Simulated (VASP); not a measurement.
# BaMg2Sb4Br2O2 (an interface model) in VASP: a series of runs, part 2 of 2

VASP 6.6.1. The steps go on from the part before.

### 4 Single point, PBE

The input, INCAR:

```
PREC     = Accurate       # precision mode
ENCUT    = 520            # plane-wave cutoff, eV
EDIFF    = 1E-6           # SCF threshold, eV
ISMEAR   = 1              # smearing method
SIGMA    = 0.15           # smearing width, eV
LREAL    = False          # projectors in reciprocal space
LASPH    = True           # aspherical terms in the spheres
NELM     = 120            # most SCF steps
ALGO     = Normal         # electronic algorithm
ISIF     = 2              # what is computed and relaxed
LWAVE    = False          # write WAVECAR
LCHARG   = True           # write CHGCAR
GGA      = PE             # functional
LELF     = True           # ELF
LVHAR    = True         
NBANDS   = 41             # bands
ISYM     = 0            
GGA_COMPAT= False
```

The input, KPOINTS:

```
Automatic mesh
0
Gamma
  3 2 2
```

The input, POSCAR:

```
BaMg2Sb4Br2O2
1.0
   -5.0181630000     -0.0166740000      0.0523470000
    0.0279720000      8.3148300000     -0.0045070000
    0.0751280000      0.0038560000     -7.1267500000
Sb O Br Mg Ba
4 2 2 2 1
Direct
    0.0999463047      0.7532776807      0.6866303528
    0.5843838182      0.9847208298      0.6775721897
    0.2029856496      0.0690222973      0.1164197715
    0.7459197002      0.5947414254      0.3051396722
    0.3124482788      0.9457943191      0.8930975599
    0.8397921882      0.8266964979      0.8736653707
    0.3404632654      0.5520120878      0.8976184533
    0.8057976269      0.2188925212      0.8982799368
    0.2198406449      0.7151996926      0.1835484047
    0.7185802541      0.9482538627      0.2904414692
    0.1928450877      0.3118295099      0.4930330720
```

Potentials or basis: VASP PAW PBE potentials, release 64 (Sb, O, Br, Mg, Ba_sv).

The run is started by

```bash
$ cat potpaw_PBE.64/Sb/POTCAR potpaw_PBE.64/O/POTCAR potpaw_PBE.64/Br/POTCAR potpaw_PBE.64/Mg/POTCAR potpaw_PBE.64/Ba_sv/POTCAR > POTCAR
$ mpirun -np 1 vasp_std > vasp.out
```

OUTCAR:

```text
PREC = Accurate
   ENCUT = 520
   EDIFF = 1E-6
   ISMEAR = 1
   LREAL = False
   LASPH = True
   NELM = 120
   ISIF = 2
   GGA = PE
   ISYM = 0

 ion  position               nearest neighbor table
   1  0.100  0.753  0.687-   6 1.98   5 2.40   7 2.54   2 3.09   2 3.23   4 3.47   9 3.59   9 3.66
                            11 3.96
   2  0.584  0.985  0.678-   5 2.10   6 2.29   8 2.72  10 2.87   1 3.09   1 3.23  11 3.60   3 3.77

   3  0.203  0.069  0.116-   5 1.98   8 2.80  10 2.92   9 2.98  10 3.02  11 3.36   2 3.77
   4  0.746  0.595  0.305-   9 2.73   9 2.94  10 2.95   1 3.47  11 3.51  11 3.88
   5  0.312  0.946  0.893-   3 1.98   2 2.10   1 2.40
   6  0.840  0.827  0.874-   1 1.98   2 2.29
   7  0.340  0.552  0.898-   9 2.54   1 2.54  11 3.57
   8  0.806  0.219  0.898-   2 2.72   3 2.80  11 3.59
   9  0.220  0.715  0.184-   7 2.54   4 2.73   4 2.94   3 2.98  10 3.23  10 3.29   1 3.59   1 3.66
                            11 4.02
  10  0.719  0.948  0.290-   2 2.87   3 2.92   4 2.95   3 3.02   9 3.23   9 3.29  11 4.08
[... 162 lines left out ...]
      4     -12.1471      2.00000
      5     -11.7412      2.00000
      6      -9.6795      2.00000
[... 341 lines left out ...]
     40       7.9135      0.00000
     41       8.0091      0.00000

------------------------ aborting loop because EDIFF is reached ----------------------------------------

  FORCE on cell =-STRESS in cart. coord.  units (eV):
  Direction    XX          YY          ZZ          XY          YZ          ZX
  --------------------------------------------------------------------------------------
  -------------------------------------------------------------------------------------
  Total        5.9080413      5.3691590      7.3153753      0.0734493     -0.1392599      1.4193967
  in kB       31.8359026     28.9320968     39.4194224      0.3957867     -0.7504118      7.6485208
  external PRESSURE =      33.3958073 kB  Pullay stress =       0.0000000 kB

 VOLUME and BASIS-vectors are now :
 -----------------------------------------------------------------------------
  energy-cutoff  :      520.00
  volume of cell :      297.33
      direct lattice vectors                 reciprocal lattice vectors
    -5.018163000 -0.016674000  0.052347000    -0.199300246  0.000669329 -0.002100600
     0.027972000  8.314830000 -0.004507000    -0.000398985  0.120268416  0.000060866
     0.075128000  0.003856000 -7.126750000    -0.001463637 -0.000071142 -0.140331881

 POSITION                                       TOTAL-FORCE (eV/Angst)
 -----------------------------------------------------------------------------------
     -0.42889      6.26436     -4.89161         0.940655      1.231008      1.770868
     -2.85408      8.18065     -4.80273        -0.627435     -1.164599     -0.052753
     -1.00794      0.57097     -0.81938        -0.568345     -0.062769     -2.302490
     -3.70359      4.93391     -2.13829         0.527938     -0.151570     -0.970030
     -1.47436      7.86235     -6.35279        -0.596732     -0.081045      0.575989
     -4.12545      6.86321     -6.18616         0.991624      0.041778      0.504807
     -1.62562      4.58767     -6.38177        -0.692207     -1.458197     -0.620059
     -3.97002      1.81008     -6.36062         0.335061      1.009816      0.826222
     -1.06940      5.94381     -1.29982        -0.161203      0.534636      0.023888
     -3.55761      7.87371     -2.03656        -0.172314     -0.242783      0.521249
     -0.92197      2.59150     -3.50503         0.022957      0.343725     -0.277691
 -----------------------------------------------------------------------------------
    total drift:                               -0.000211      0.000519     -0.000558

  FREE ENERGIE OF THE ION-ELECTRON SYSTEM (eV)
  ---------------------------------------------------
  free  energy   TOTEN  =       -39.7762585480 eV

  energy  without entropy=      -39.7634392143  energy(sigma->0) =      -39.77198544
```

OSZICAR:

```text
N       E                     dE             d eps       ncg     rms          rms(c)
DAV:   1     0.426442672717E+03    0.42644E+03   -0.23126E+04   656   0.121E+03
DAV:   2     0.131124279488E+02   -0.41333E+03   -0.39588E+03   819   0.227E+02
DAV:   3    -0.423021576268E+02   -0.55415E+02   -0.54479E+02   855   0.950E+01
DAV:   4    -0.441601992417E+02   -0.18580E+01   -0.18486E+01   856   0.166E+01
DAV:   5    -0.442150151402E+02   -0.54816E-01   -0.54791E-01   967   0.256E+00    0.154E+01
DAV:   6    -0.400953946976E+02    0.41196E+01   -0.24392E+01   797   0.261E+01    0.982E+00
DAV:   7    -0.397869293020E+02    0.30847E+00   -0.43736E+00   694   0.105E+01    0.517E+00
DAV:   8    -0.398143120033E+02   -0.27383E-01   -0.15670E+00   760   0.537E+00    0.233E+00
DAV:   9    -0.397687063712E+02    0.45606E-01   -0.19156E-01   976   0.292E+00    0.609E-01
DAV:  10    -0.397765362432E+02   -0.78299E-02   -0.79454E-02   696   0.112E+00    0.374E-01
DAV:  11    -0.397757976372E+02    0.73861E-03   -0.10842E-02   824   0.564E-01    0.132E-01
DAV:  12    -0.397761418011E+02   -0.34416E-03   -0.23687E-03   792   0.229E-01    0.559E-02
DAV:  13    -0.397762239986E+02   -0.82198E-04   -0.27834E-04   776   0.804E-02    0.185E-02
DAV:  14    -0.397762534693E+02   -0.29471E-04   -0.62202E-05   840   0.357E-02    0.107E-02
DAV:  15    -0.397762577499E+02   -0.42806E-05   -0.10045E-05   928   0.180E-02    0.361E-03
DAV:  16    -0.397762585480E+02   -0.79810E-06   -0.31762E-06   696   0.856E-03
   1 F= -.39776259E+02 E0= -.39771985E+02  d E =-.128193E-01
```

It took 2 min on 1 thread of Intel Xeon (Emerald Rapids), shared host; peak memory 0.44 GiB.

Results:

| Item | Value |
| --- | --- |
| Free energy | -39.7763 eV |
| Pressure | 3.3 GPa |
| Largest force | 2.372 eV/Å |
| Band gap on the k mesh | zero (bands 30 and 31 overlap by 0.10 eV) |

Forces on the atoms (eV/Å):
```
Sb   0.941  1.231  1.771
Sb  -0.627 -1.165 -0.053
Sb  -0.568 -0.063 -2.302
Sb   0.528 -0.152 -0.970
O   -0.597 -0.081  0.576
O    0.992  0.042  0.505
Br  -0.692 -1.458 -0.620
Br   0.335  1.010  0.826
Mg  -0.161  0.535  0.024
Mg  -0.172 -0.243  0.521
Ba   0.023  0.344 -0.278
```

Stress tensor (GPa, compression positive):
```
 3.18  0.04  0.76
 0.04  2.89 -0.08
 0.76 -0.08  3.94
```

Levels at points of the mesh, in eV from the Fermi level:
```
           k point  band 26  band 27  band 28  band 29  band 30  band 31  band 32  band 33  band 34  band 35
(0.00, 0.00, 0.00)    -1.84    -1.51    -0.91    -0.79    -0.53    -0.01     0.44     0.69     1.20     1.35
(0.00, 0.50, 0.00)    -1.82    -1.38    -1.13    -0.76    -0.50    -0.05     0.43     0.54     1.22     1.61
(0.00, 0.00, 0.50)    -1.75    -1.40    -1.15    -0.62     0.05     0.27     0.63     0.79     1.22     1.56
(0.00, 0.50, 0.50)    -1.76    -1.27    -1.17    -0.48    -0.01     0.09     0.60     0.87     1.24     1.51
```

Caveat: the k points lie up to 0.44 Å⁻¹ apart; spin-orbit coupling is left out, which moves the levels of the heavy elements.

### 5 Summary

| cell | gap on the mesh (eV) | pressure (GPa) | largest force (eV/Å) |
| --- | --- | --- | --- |
| as given, atomic positions A | none | 5.1 | 4.68 |
| as given, atomic positions B | none | 3.9 | 3.19 |
| as given, atomic positions C | none | 3.3 | 2.37 |

Alike in all rows: task single point; level PBE; potentials or basis VASP PAW PBE potentials, release 64 (Sb, O, Br, Mg, Ba_sv); no spin polarisation; k mesh 3 × 2 × 2; cutoff (eV) 520; smearing methfessel-paxton 0.15 eV.

Caveats: all runs use coarse meshes; spin-orbit coupling is left out, which moves the levels of the heavy elements.

Absolute energies hang on the potentials; compare differences alone.
